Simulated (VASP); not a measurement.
# CsRb (Cmmm) in VASP: relaxation of cell and atoms with LDA

Aim: the relaxation of cell and atoms of CsRb with LDA.

Program: VASP 6.6.1. These are calculated values, not measurements. Logs are shortened: lines on timing, memory, paths and dates and some standing lists are left out, and cuts for length are marked.

## Step 1: The cell of the first run

Symmetry: Cmmm, No. 65, orthorhombic system. Conventional cell: a = 6.076 Å, b = 8.506 Å, c = 8.390 Å, α = 90.00°, β = 90.00°, γ = 90.00°.

## Step 2: Relaxation of cell and atoms, LDA

File INCAR:

```
PREC     = Accurate       # precision mode
ENCUT    = 500            # plane-wave cutoff, eV
EDIFF    = 1E-7           # SCF threshold, eV
ISMEAR   = -1             # smearing method
SIGMA    = 0.2            # smearing width, eV
LREAL    = False          # projectors in reciprocal space
LASPH    = True           # aspherical terms in the spheres
NELM     = 120            # most SCF steps
ALGO     = Normal         # electronic algorithm
ISIF     = 3              # what is computed and relaxed
LWAVE    = False          # write WAVECAR
LCHARG   = False          # write CHGCAR
IBRION   = 2              # ionic algorithm
NSW      = 80             # ionic steps
EDIFFG   = -0.01          # ionic threshold
GGA_COMPAT= False        
NELMIN   = 4
```

File KPOINTS:

```
Automatic mesh
0
Gamma
  4 4 2
```

File POSCAR:

```
CsRb
1.0
    3.0378637800     -4.2531526300      0.0000000000
    3.0378637800      4.2531526300      0.0000000000
    0.0000000000      0.0000000000      8.3899400200
Cs Rb
1 1
Direct
    0.0000000000      0.0000000000      0.0000000000
    0.5000000000      0.5000000000      0.5000000000
```

Potentials or basis: VASP PAW LDA potentials, release 64 (Cs_sv, Rb_sv).

The run is started by

```sh
> cat potpaw_LDA.64/Cs_sv/POTCAR potpaw_LDA.64/Rb_sv/POTCAR > POTCAR
> mpirun -np 1 vasp_std > vasp.out
```

OUTCAR:

```text
PREC = Accurate
   ENCUT = 500
   EDIFF = 1E-7
   ISMEAR = -1
   LREAL = False
   LASPH = True
   NELM = 120
   ISIF = 3
   IBRION = 2
   NSW = 80
   EDIFFG = -0.01
   NELMIN = 4

 ion  position               nearest neighbor table
   1  0.000  0.000  0.000-
   2  0.500  0.500  0.500-

  LATTYP: Found a base centered orthorhombic cell.
 ALAT       =     6.0757275600
 B/A-ratio  =     1.4000471838
 C/A-ratio  =     1.3808947056

  Lattice vectors:

 A1 = (   3.0378637800,  -4.2531526300,   0.0000000000)
 A2 = (   3.0378637800,   4.2531526300,   0.0000000000)
 A3 = (   0.0000000000,   0.0000000000,   8.3899400200)

Analysis of symmetry for initial positions (statically):
=====================================================================
 Subroutine PRICEL returns:
 Original cell was already a primitive cell.

 Routine SETGRP: Setting up the symmetry group for a
 base centered orthorhombic supercell.

 Subroutine GETGRP returns: Found  8 space group operations
 (whereof  8 operations were pure point group operations)
 out of a pool of  8 trial point group operations.

The static configuration has the point symmetry D_2h.

Analysis of symmetry for dynamics (positions and initial velocities):
=====================================================================
 Subroutine PRICEL returns:
 Original cell was already a primitive cell.

 Routine SETGRP: Setting up the symmetry group for a
 base centered orthorhombic supercell.

 Subroutine GETGRP returns: Found  8 space group operations
 (whereof  8 operations were pure point group operations)
 out of a pool of  8 trial point group operations.

The dynamic configuration has the point symmetry D_2h.

 Subroutine INISYM returns: Found  8 space group operations
 (whereof  8 operations are pure point group operations),
 and found     1 'primitive' translations

----------------------------------------------------------------------------------------

                                     Primitive cell

  volume of cell :     216.8044

  direct lattice vectors                    reciprocal lattice vectors
     3.037863780 -4.253152630  0.000000000     0.164589342 -0.117559853  0.000000000
     3.037863780  4.253152630  0.000000000     0.164589342  0.117559853  0.000000000
     0.000000000  0.000000000  8.389940020     0.000000000  0.000000000  0.119190363

  length of vectors
     5.226655110  5.226655110  8.389940020     0.202262133  0.202262133  0.119190363

  position of ions in fractional coordinates (direct lattice)
     0.000000000  0.000000000  0.000000000
     0.500000000  0.500000000  0.500000000

  ion indices of the primitive-cell ions
   primitive index   ion index
                 1           1
                 2           2

----------------------------------------------------------------------------------------

 KPOINTS: Automatic mesh

Automatic generation of k-mesh.
 Grid dimensions read from file:
 generate k-points for:    4    4    2

 Generating k-lattice:

  Cartesian coordinates                     Fractional coordinates (reciprocal lattice)
     0.041147335 -0.029389963  0.000000000     0.250000000 -0.000000000  0.000000000
     0.041147335  0.029389963  0.000000000    -0.000000000  0.250000000  0.000000000
     0.000000000  0.000000000  0.059595182     0.000000000  0.000000000  0.500000000

  Length of vectors
     0.050565533  0.050565533  0.059595182

  Shift w.r.t. Gamma in fractional coordinates (k-lattice)
     0.000000000  0.000000000  0.000000000

 Subroutine IBZKPT returns following result:
 ===========================================

 Found     14 irreducible k-points:

 Following reciprocal coordinates:
            Coordinates               Weight
  0.000000  0.000000  0.000000      1.000000
  0.250000 -0.000000  0.000000      4.000000
  0.500000 -0.000000  0.000000      2.000000
  0.250000  0.250000  0.000000      2.000000
  0.500000  0.250000  0.000000      4.000000
 -0.250000  0.250000  0.000000      2.000000
  0.500000  0.500000  0.000000      1.000000
  0.000000  0.000000  0.500000      1.000000
  0.250000 -0.000000  0.500000      4.000000
  0.500000 -0.000000  0.500000      2.000000
  0.250000  0.250000  0.500000      2.000000
  0.500000  0.250000  0.500000      4.000000
 -0.250000  0.250000  0.500000      2.000000
  0.500000  0.500000  0.500000      1.000000
   k-points           NKPTS =     14   k-points in BZ     NKDIM =     14   number of bands    NBANDS=     13
   number of dos      NEDOS =    301   number of ions     NIONS =      2
   total plane-waves  NPLWV = 102400
   dimension x,y,z NGX =    40 NGY =   40 NGZ =   64
   dimension x,y,z NGXF=    80 NGYF=   80 NGZF=  128
   ions per type =               1   1
   NGX,Y,Z   is equivalent  to a cutoff of  12.72, 12.72, 12.68 a.u.
   NGXF,Y,Z  is equivalent  to a cutoff of  25.45, 25.45, 25.36 a.u.
 SYSTEM =  unknown system
   PREC   = accura    normal or accurate (medium, high low for compatibility)
   ISTART =      0    job   : 0-new  1-cont  2-samecut
   ICHARG =      2    charge: 1-file 2-atom 10-const
   ISPIN  =      1    spin polarized calculation?
   LNONCOLLINEAR =      F non collinear calculations
   LSORBIT =      F    spin-orbit coupling
   LASPH  =      T    aspherical Exc in radial PAW
   ENCUT  =  500.0 eV  36.75 Ry    6.06 a.u.   9.53  9.53 15.30*2*pi/ulx,y,z
   NELM   =    120;   NELMIN=  4; NELMDL= -5     # of ELM steps
   EDIFF  = 0.1E-06   stopping-criterion for ELM
   LREAL  =      F    real-space projection
   EDIFFG = -.1E-01   stopping-criterion for IOM
   NSW    =     80    number of steps for IOM
   IBRION =      2    ionic relax: 0-MD 1-quasi-New 2-CG
   NFREE  =      1    steps in history (QN), initial steepest desc. (CG)
   ISIF   =      3    stress and relaxation
   ISYM   =      2    0-nonsym 1-usesym 2-fastsym
   POTIM  = 0.5000    time-step for ionic-motion
   TEBEG  =    0.0;   TEEND  =   0.0 temperature during run
   PSTRESS=    0.0 pullay stress
   NELECT =      18.0000    total number of electrons
   NUPDOWN=      -1.0000    fix difference up-down
   EMIN   =  10.00;   EMAX   =-10.00  energy-range for DOS
   EFERMI =   0.00;   METHOD = LEGACY
   ISMEAR =    -1;   SIGMA  =   0.20  broadening in eV -4-tet -1-fermi 0-gaus
   EFERMI_NEDOS =   21; number of points for ismear=-14 and -15
   IALGO  =     38    algorithm
   IMIX   =      4    mixing-type and parameters
     AMIX     =   0.40;   BMIX     =  1.00
     AMIX_MAG =   1.60;   BMIX_MAG =  1.00
  volume/ion in A,a.u.               =     108.40       731.53
  Fermi-wavevector in a.u.,A,eV,Ry     =   0.714183  1.349611  6.939755  0.510058
  Thomas-Fermi vector in A             =   1.802016
   LORBIT       =      0    0 simple, 1 ext, 2 COOP (PROOUT), +10 PAW based schemes
   GGA     = CA    functional components
   LHFCALC =     F    Hartree Fock is set to
   AEXX    =    0.0000 exact exchange contribution
   IVDW    =     0    specifies the selected vdW correction
   LEPSILON=     F    determine dielectric tensor
   LRPA    =     F    only Hartree local field effects (RPA)
 conjugate gradient relaxation of ions
 non-spin polarized calculation
  energy-cutoff  :      500.00
  volume of cell :      216.80
 maximum number of plane-waves:      5526
 NGX is ok and might be reduce to    40

--------------------------------------- Ionic step        1  -------------------------------------------

 number of electron      17.9999996 magnetization

 Free energy of the ion-electron system (eV)
  ---------------------------------------------------
  ext. energy  EPLUGINS =         0.00000000
  ---------------------------------------------------
  free energy    TOTEN  =        -2.12582183 eV

  energy without entropy =       -1.85854903  energy(sigma->0) =       -1.99218543

 E-fermi :  -0.0924     XC(G=0):  -5.4734

 val. band max:       -0.1082170322   @ k =   0.5000  -0.0000   0.0000
 cond. band min:      -0.0635171676   @ k =   0.5000  -0.0000   0.5000
 fundamental gap:      0.0446998645
 Fermi energy:        -0.0924207302

 k-point     1 :       0.0000    0.0000    0.0000
  band No.  band energies     occupation
      1     -28.9170      2.00000
      2     -23.8681      2.00000
      3     -13.0654      2.00000
      4     -13.0446      2.00000
      5     -13.0289      2.00000
      6     -10.6701      2.00000
      7     -10.6245      2.00000
      8     -10.6038      2.00000
      9      -1.8066      1.99962
     10       0.0944      0.56415
     11       0.8553      0.01735
     12       1.7589      0.00019
     13       2.7535      0.00000
[... 307 lines left out ...]
  FREE ENERGIE OF THE ION-ELECTRON SYSTEM (eV)
  ---------------------------------------------------
  free  energy   TOTEN  =        -2.1906667698 eV

  energy  without entropy=       -1.9312504368  energy(sigma->0) =       -2.06095860

[... ionic steps 4 to 11 ...]

--------------------------------------- Ionic step       12  -------------------------------------------

 number of electron      18.0000000 magnetization

------------------------ aborting loop because EDIFF is reached ----------------------------------------

  FORCE on cell =-STRESS in cart. coord.  units (eV):
  Direction    XX          YY          ZZ          XY          YZ          ZX
  --------------------------------------------------------------------------------------
  -------------------------------------------------------------------------------------
  Total        0.0064006     -0.0063962     -0.0236325      0.0000000      0.0000000      0.0000000
  in kB        0.0593666     -0.0593257     -0.2191966      0.0000000      0.0000000      0.0000000
  external PRESSURE =      -0.0730519 kB  Pullay stress =       0.0000000 kB
[... 57 lines left out ...]
  energy  without entropy=       -1.9409648943  energy(sigma->0) =       -2.07009377

--------------------------------------- Ionic step       14  -------------------------------------------

 number of electron      17.9999999 magnetization

 Free energy of the ion-electron system (eV)
  ---------------------------------------------------
  ext. energy  EPLUGINS =         0.00000000
  ---------------------------------------------------
  free energy    TOTEN  =        -2.19930149 eV

  energy without entropy =       -1.94098634  energy(sigma->0) =       -2.07014391

 E-fermi :   0.4553     XC(G=0):  -6.0739

 val. band max:        0.4509796927   @ k =   0.5000   0.2500   0.0000
 cond. band min:       0.5375689024   @ k =   0.5000   0.5000   0.0000
 fundamental gap:      0.0865892096
 Fermi energy:         0.4553351635

 k-point     1 :       0.0000    0.0000    0.0000
  band No.  band energies     occupation
      1     -28.2137      2.00000
      2     -23.1945      2.00000
      3     -12.3857      2.00000
      4     -12.3387      2.00000
      5     -12.3127      2.00000
      6     -10.0186      2.00000
      7      -9.9213      2.00000
      8      -9.8807      2.00000
      9      -1.5153      1.99989
     10       0.6014      0.65029
     11       1.7510      0.00307
     12       2.0902      0.00056
     13       3.4369      0.00000
[... 235 lines left out ...]
  FREE ENERGIE OF THE ION-ELECTRON SYSTEM (eV)
  ---------------------------------------------------
  free  energy   TOTEN  =        -2.1993014852 eV

  energy  without entropy=       -1.9409863418  energy(sigma->0) =       -2.07014391

 reached required accuracy - stopping structural energy minimisation
```

It took 4.1 min on 1 thread of Intel Xeon 8481C, shared host; peak memory 0.28 GiB.

What came out:

- Free energy: -2.1993 eV
- Relaxed volume: 86.32 Å³/atom
- Relaxed cell: a = 4.830 Å, b = 4.830 Å, c = 7.651 Å, α = 90.00°, β = 90.00°, γ = 104.70°
- Space group after relaxing (to 0.1 Å): Cmmm (No. 65)
- Energy gained by relaxing: 36.7 meV/atom
- Ionic steps: 14
- Pressure after relaxing: 0.0 GPa
- Band gap on the k mesh: zero (bands 9 and 10 overlap by 1.64 eV)

Step by step:
```tsv
step	energy change (eV)	largest force (eV/Å)	pressure (GPa)	volume (Å³)
1	0.0000	0.0000	-0.44	216.80
2	-0.0236	0.0000	-0.39	207.67
3	-0.0648	0.0000	-0.18	185.18
4	-0.0237	0.0000	0.65	145.19
5	-0.0724	0.0000	-0.03	174.01
6	-0.0725	0.0000	0.00	172.38
7	-0.0727	0.0000	0.00	172.35
8	-0.0729	0.0000	0.00	172.24
9	-0.0729	0.0000	0.00	172.00
10	-0.0730	0.0000	0.00	172.12
11	-0.0730	0.0000	0.00	172.28
12	-0.0732	0.0000	-0.01	172.74
13	-0.0734	0.0000	-0.02	173.60
14	-0.0735	0.0000	0.00	172.64
```

Final structure:
```
Cs Rb
1.0
     2.95027   -3.82437    0.00000
     2.95027    3.82437    0.00000
     0.00000    0.00000    7.65052
Cs Rb
1 1
Cartesian
  0.0000 0.0000 0.0000
  2.9503 0.0000 3.8253
```

Caveat: the k points lie up to 0.41 Å⁻¹ apart in the final cell, too coarse for converged energies and pressures of a metal; the volume moved by over 15 % at a fixed basis, so the end points are rough; spin-orbit coupling is left out, which moves the levels of the heavy elements.

The gap in the log of VASP goes by the Fermi energy; the results here count the filled bands.